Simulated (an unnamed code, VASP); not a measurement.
# YSi6: VASP beside the unnamed code

```
Y Si
1.0
     2.76768    1.59792    3.52525
    -2.76768    1.59792    3.52525
     0.00000   -3.19584    3.52525
Y Si
1 6
Cartesian
  0.0000 0.0000 5.2879
  0.0000 -1.3205 2.8707
  1.1436 0.6602 2.8707
  -1.1436 0.6602 2.8707
  -1.1436 -0.6602 7.7051
  0.0000 1.3205 7.7051
  1.1436 -0.6602 7.7051
```

Alike in both runs: task relaxation of cell and atoms; functional PBE; k mesh 6 × 6 × 6; occupations gaussian, width 0.1 eV; no spin polarisation.

```csv
,VASP,unnamed code
version,VASP 6.6.1,unnamed code
potentials or method,"VASP PAW PBE potentials, release 64 (Y_sv, Si), cutoff 600 eV","scalar-relativistic, plane waves, PAW"
valence electrons in the cell,35,35
```

VASP gave:

```
gap on the k mesh at the Fermi level, each at its own relaxed structure (eV) : none
relaxed volume (Å³/atom)                                                     : 17.05
relaxed length of the cell vector where the two differ most in proportion (Å)              : 5.358
```

Estimate the unnamed code's values.

gap on the k mesh at the Fermi level, each at its own relaxed structure (eV): none; relaxed volume (Å³/atom): 17.06; relaxed length of the cell vector where the two differ most in proportion (Å): 5.354.

A gap of «none» marks a metal or a gap that the smearing closes.

Noted on VASP's run: the volume moved by over 15 %.

Time and hardware:

- unnamed code: 37 s of wall time on 1 thread of an Intel Xeon Platinum 8259CL (Skylake/Cascade Lake), started by `dft run input.yaml --threads 1 --pin off --max-ram 2560MiB --backend cpu --events-out ev --progress --plain --runs-dir out`.

Each run was timed once on a host shared with other jobs, which can slow it. The unnamed code's time covers its whole relaxation, of 8 steps. The unnamed code was a development build. These times show the scale of the cost.
